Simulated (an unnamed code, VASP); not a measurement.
NbTe: VASP beside the unnamed code

```xyz
2
Lattice="3.7030 0.0000 0.0000 -1.8515 3.2069 0.0000 0.0000 0.0000 3.6942" Properties=species:S:1:pos:R:3 pbc="T T T"
Te    1.8537    1.0567   -0.0208
Nb    0.0075   -0.0087    1.8724
```

Change from the starting cell: atoms moved at random, drawn with an rms of 0.05 Å.

Alike in both runs: task single point; functional PBE; k mesh 8 × 8 × 7; occupations fermi-dirac, width 0.05 eV; no spin polarisation.

|  | VASP | unnamed code |
| --- | --- | --- |
| version | VASP 6.6.1 | unnamed code |
| potentials or method | VASP PAW PBE potentials, release 64 (Te, Nb_sv) | unnamed-code PAW soft_1 |
| plane-wave cutoff (eV) | 520 | 420 |
| valence electrons in the cell | 19 | 29 |

The unnamed code gave:

```
gap on the k mesh at the Fermi level (eV)                     : none
pressure (GPa)                                                : -0.5
traceless stress, the component that is largest in VASP (GPa) : 0.43
rms of the force components (eV/Å)                            : 0.259
```

Task: Which values does VASP return?

Result: gap on the k mesh at the Fermi level (eV): none; pressure (GPa): -0.7; traceless stress, the component that is largest in VASP (GPa): 0.39; rms of the force components (eV/Å): 0.257.

Atom by atom the forces differ by 0.002 eV/Å (rms over components). A gap of «none» marks a metal or a gap that the smearing closes. VASP's potentials hold 19 valence electrons a cell and the unnamed code's 29, so a difference there can come from the potentials and not from the codes.

Neither program's run includes spin-orbit coupling.

Cost of the runs:

|  | VASP | unnamed code |
| --- | --- | --- |
| wall time | not given | 9.9 s |
| run on | 1 core | 1 thread |
| processor | Intel Xeon 6975P-C | Intel Xeon at 2.3 GHz |
| launch command | `mpirun -np 1 vasp_std > vasp.out` | `dft run input.yaml --threads 1 --pin off --max-ram 3584MiB --backend cpu --events-out ev --progress --plain --runs-dir out` |

Each time is that of a single run on a shared host, so it is rough. A time includes anything else that the run computed. The unnamed code was a development build. These times show the scale of the cost.
